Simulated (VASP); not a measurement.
# BH24C12F3 in VASP: further runs, part 2 of 2

VASP 6.6.1.

## (4) Single point, PBE+D3(BJ)

The input, INCAR:

```
  PREC = Accurate
  ENCUT = 520
  EDIFF = 1E-6
  ISMEAR = -1
  SIGMA = 0.05
  LREAL = Auto
  LASPH = T
  NELM = 120
  ALGO = Normal
  ISIF = 2
  LWAVE = F
  LCHARG = F
  GGA = PE
  IVDW = 12
  NBANDS = 74
  GGA_COMPAT = F
```

The input, KPOINTS:

```
regular mesh
0
Gamma
  1 1 1
```

The input, POSCAR:

```
BH24C12F3
1.0
    8.5288520000      0.0000000000      0.0000000000
    0.0000000000      8.5288520000      0.0000000000
    0.0000000000      0.0000000000      8.5288520000
B F C H
1 3 12 24
Direct
    0.9942017988      0.8399371920      0.5855184262
    1.1503423907      0.8187854591      0.5657971319
    0.8817716616      0.9391416336      0.5322873465
    0.9500809722      0.7126046976      0.6808653732
    0.8921247549      0.7434646539      0.2007421397
    0.8097924551      0.6145375720      0.1730244586
    0.5380208262      0.3241936898      0.1271214461
    0.5266828408      0.3118590872     -0.0318682983
    0.4587370024     -0.1202741002      0.8404061883
    0.5956487462     -0.1006466052      0.7436991520
    0.4654201996      0.3927843982      0.5317362759
    0.4252037672      0.2433270034      0.5021777843
    0.3125274070      0.5840997124      0.2327511370
    0.3408547833      0.6526786958      0.0912901291
    0.0035643719      0.2316841704      0.6604405845
    0.1474876103      0.2243209285      0.7137068389
    0.8136851243      0.8549216237      0.2442298213
    0.9894180366      0.7879020529      0.1173428733
    0.6890259088      0.6322187324      0.2311448246
    0.8551795716      0.4897142077      0.1286456841
    0.6630083392      0.3826189035      0.1818298641
    0.4494626006      0.2944827745      0.2107903854
    0.6246796169      0.3734734757     -0.0973284564
    0.4027388446      0.3073332730     -0.0930136905
    0.3362468947     -0.1031205607      0.8160066560
    0.4630517683     -0.1352350820      0.9652178277
    0.5898566419     -0.1000251851      0.6100117577
    0.6893542062     -0.1093699363      0.8199227751
    0.5309272573      0.4336691503      0.4346305927
    0.4782003487      0.4436822212      0.6432870450
    0.4490053292      0.1885013364      0.3758653568
    0.3753494609      0.1460688965      0.5698305000
    0.3173346190      0.6455147774      0.3399050658
    0.2820778224      0.4532380208      0.2452147135
    0.4115442500      0.7691539260      0.1120901148
    0.3042613472      0.6297447769     -0.0351864471
   -0.1051841444      0.2127836196      0.7327363636
   -0.0260410194      0.2066514931      0.5307279338
    0.1776675220      0.2082812552      0.8415552292
    0.2580534872      0.2081757310      0.6497709188
```

Potentials or basis: VASP PAW PBE potentials, release 64 (B, F, C, H).

Run with:

```bash
> cat potpaw_PBE.64/B/POTCAR potpaw_PBE.64/F/POTCAR potpaw_PBE.64/C/POTCAR potpaw_PBE.64/H/POTCAR > POTCAR
> mpirun -np 1 vasp_gam > vasp.out
```

OUTCAR:

```text
PREC = Accurate
   ENCUT = 520
   EDIFF = 1E-6
   ISMEAR = -1
   LREAL = Auto
   LASPH = T
   NELM = 120
   ISIF = 2
   GGA = PE
   IVDW = 12
 IVDW          = 12

 ion  position               nearest neighbor table
   1  0.994  0.840  0.586-   2 1.35   3 1.36   4 1.41
   2  0.150  0.819  0.566-   1 1.35
   3  0.882  0.939  0.532-   1 1.36
   4  0.950  0.713  0.681-   1 1.41
   5  0.892  0.743  0.201-  18 1.16  17 1.22   6 1.33
   6  0.810  0.615  0.173-  19 1.15  20 1.19   5 1.33
   7  0.538  0.324  0.127-  22 1.07  21 1.27   8 1.36
   8  0.527  0.312  0.968-  23 1.13  24 1.18   7 1.36
   9  0.459  0.880  0.840-  26 1.07  25 1.08  10 1.44
  10  0.596  0.899  0.744-  28 1.03  27 1.14   9 1.44
  11  0.465  0.393  0.532-  30 1.05  29 1.06  12 1.34
  12  0.425  0.243  0.502-  32 1.10  31 1.19  11 1.34
  13  0.313  0.584  0.233-  33 1.05  34 1.15  14 1.36
  14  0.341  0.653  0.091-  36 1.14  35 1.18  13 1.36
  15  0.004  0.232  0.660-  37 1.13  38 1.15  16 1.31
  16  0.147  0.224  0.714-  40 1.10  39 1.13  15 1.31
  17  0.814  0.855  0.244-   5 1.22
[... 21 lines left out ...]
  39  0.178  0.208  0.842-  16 1.13
  40  0.258  0.208  0.650-  16 1.10

  LATTYP: Found a simple cubic cell.
 ALAT       =     8.5288520000

  Lattice vectors:

 A1 = (   8.5288520000,   0.0000000000,   0.0000000000)
 A2 = (   0.0000000000,   8.5288520000,   0.0000000000)
 A3 = (   0.0000000000,   0.0000000000,   8.5288520000)

Analysis of symmetry for initial positions (statically):
=====================================================================
 Subroutine PRICEL returns:
 Original cell was already a primitive cell.

 Routine SETGRP: Setting up the symmetry group for a
 simple cubic supercell.

 Subroutine GETGRP returns: Found  1 space group operations
 (whereof  1 operations were pure point group operations)
 out of a pool of 48 trial point group operations.
[... 188 lines left out ...]
  volume/ion in A,a.u.               =      15.51       104.67
  Fermi-wavevector in a.u.,A,eV,Ry     =   0.878904  1.660887 10.510118  0.772472
  Thomas-Fermi vector in A             =   1.999054
   LORBIT       =      0    0 simple, 1 ext, 2 COOP (PROOUT), +10 PAW based schemes
   GGA     = PE    functional components
   LHFCALC =     F    Hartree Fock is set to
   AEXX    =    0.0000 exact exchange contribution
   IVDW    =    12    specifies the selected vdW correction
   LEPSILON=     F    determine dielectric tensor
   LRPA    =     F    only Hartree local field effects (RPA)
 non-spin polarized calculation
  energy-cutoff  :      520.00
  volume of cell :      620.40
 maximum number of plane-waves:      8416
 NGX is ok and might be reduce to    64
   NGX = 31   NGY = 31   NGZ = 31

 number of electron      95.9999994 magnetization

 Free energy of the ion-electron system (eV)
  ---------------------------------------------------
  ext. energy  EPLUGINS =         0.00000000
  ---------------------------------------------------
  free energy    TOTEN  =      -209.20270773 eV

  energy without entropy =     -209.20270773  energy(sigma->0) =     -209.20270773

 E-fermi :  -2.2023     XC(G=0):  -5.5978

 val. band max:       -3.5047617324   @ k =   0.0000   0.0000   0.0000
 cond. band min:       0.5114817157   @ k =   0.0000   0.0000   0.0000
 fundamental gap:      4.0162434481
 Fermi energy:        -2.2023062334

 k-point     1 :       0.0000    0.0000    0.0000
  band No.  band energies     occupation
      1     -29.1353      2.00000
      2     -28.6875      2.00000
      3     -27.2829      2.00000
      4     -16.7397      2.00000
      5     -16.5065      2.00000
      6     -16.2898      2.00000
[... 52 lines left out ...]
     59       2.6976      0.00000
     60       2.7983      0.00000
 [bands above 60 left out]

------------------------ aborting loop because EDIFF is reached ----------------------------------------

 Edisp (eV)   -1.36846

 E8    (eV) :    -0.3221

  FORCE on cell =-STRESS in cart. coord.  units (eV):
  Direction    XX          YY          ZZ          XY          YZ          ZX
  --------------------------------------------------------------------------------------
  -------------------------------------------------------------------------------------
  Total      -9.85425   -10.88026   -10.80665     2.77239    -2.25746    -0.54502
  in kB     -25.44851   -28.09817   -27.90807     7.15967    -5.82987    -1.40752
  external pressure =      -27.15 kB  Pullay stress =        0.00 kB

 VOLUME and BASIS-vectors are now :
 -----------------------------------------------------------------------------
  energy-cutoff  :      520.00
  volume of cell :      620.40
      direct lattice vectors                 reciprocal lattice vectors
     8.528852000  0.000000000  0.000000000     0.117249074  0.000000000  0.000000000
     0.000000000  8.528852000  0.000000000     0.000000000  0.117249074  0.000000000
     0.000000000  0.000000000  8.528852000     0.000000000  0.000000000  0.117249074

 POSITION                                       TOTAL-FORCE (eV/Angst)
 -----------------------------------------------------------------------------------
      8.47940      7.16370      4.99380        -0.475235     -2.845923      1.494735
      1.28225      6.98330      4.82560        -0.706572      1.799147     -0.981490
      7.52050      8.00980      4.53980         1.860140     -0.910417      0.292673
      8.10310      6.07770      5.80700        -0.634191      1.841271     -0.919603
      7.60880      6.34090      1.71210        -0.439002      4.109581     -2.169603
      6.90660      5.24130      1.47570        -1.021920     -1.806632      1.352379
[... 32 lines left out ...]
      1.51530      1.77640      7.17750        -0.763328      0.490088     -0.590430
      2.20090      1.77550      5.54180        -1.568836      0.667495      0.107731
 -----------------------------------------------------------------------------------
    total drift:                                0.005110     -0.005610     -0.010705

  FREE ENERGIE OF THE ION-ELECTRON SYSTEM (eV)
  ---------------------------------------------------
  free  energy   TOTEN  =      -210.5711657155 eV

  energy  without entropy=     -210.5711657155  energy(sigma->0) =     -210.57116572
```

stdout:

```text
POSCAR found type information on POSCAR B F C H
 POSCAR found :  4 types and      40 ions
 scaLAPACK will be used
 LDA part: xc-table for (Slater+PW92), standard interpolation
 POSCAR, INCAR and KPOINTS ok, starting setup
 FFT: planning ... GRIDC
 FFT: planning ... GRID_SOFT
 FFT: planning ... GRID
 WAVECAR not read
 entering main loop
```

It took 65 s on 1 thread of Intel Xeon Platinum 8559C (Emerald Rapids), shared host; peak memory 0.53 GiB.

Results:

* Free energy: -210.5712 eV
* Pressure: -2.7 GPa
* Largest force: 6.259 eV/Å
* Band gap on the k mesh: 4.02 eV
* Dispersion energy per atom: -0.034 eV

Forces in eV/Å, atoms in the order of the input:
```
B   -0.475 -2.846  1.495
F   -0.707  1.799 -0.981
F    1.860 -0.910  0.293
F   -0.634  1.841 -0.920
C   -0.439  4.110 -2.170
C   -1.022 -1.807  1.352
C    3.465  1.074 -0.902
C   -1.038  1.952  0.384
C    2.911  1.260 -2.604
C   -6.134 -0.955  0.800
C    0.304 -2.714 -0.751
C    0.840 -1.630 -2.586
C   -0.700 -2.410 -2.668
C    0.529  1.932  1.494
C   -2.434 -1.572 -1.774
C    1.657 -0.784  2.264
H    1.721 -2.159 -0.522
H   -0.373 -1.010  1.690
H    1.154 -1.365 -0.852
H   -0.848  2.516  0.448
H   -3.107 -1.839 -1.129
H   -0.423 -0.126  0.102
H   -0.905 -0.995  0.143
H    2.168 -0.526  0.889
H   -0.538 -0.175 -1.201
H    1.056  0.247  0.292
H    0.355  0.273  1.729
H    2.564 -0.145  0.371
H    0.458  1.373 -0.727
H   -0.381  0.782  1.218
H   -0.350  1.164  2.101
H    0.787  0.466  0.103
H    0.711  0.673  1.081
H   -0.363  1.749 -0.216
H   -1.656 -1.504 -0.518
H    0.798 -0.499  1.551
H    0.906  0.638 -0.175
H    0.615  0.965  1.379
H   -0.763  0.490 -0.590
H   -1.569  0.667  0.108
```

Caveat: the k points lie up to 0.74 Å⁻¹ apart.

## (5) Overview

```tsv
cell	gap on the mesh (eV)	pressure (GPa)	largest force (eV/Å)
as given, atomic positions A	4.46	0.3	7.88
as given, atomic positions B	4.10	-1.3	9.39
as given, atomic positions C	4.02	-2.7	6.26
```

Alike in all rows: task single point; level PBE+D3(BJ); potentials or basis VASP PAW PBE potentials, release 64 (B, F, C, H); no spin polarisation; k mesh 1 × 1 × 1; cutoff (eV) 520; smearing fermi-dirac 0.05 eV.

Caveats: all runs use coarse meshes.

Total energies depend on the potentials used, so only differences within one code and one set of settings carry meaning.
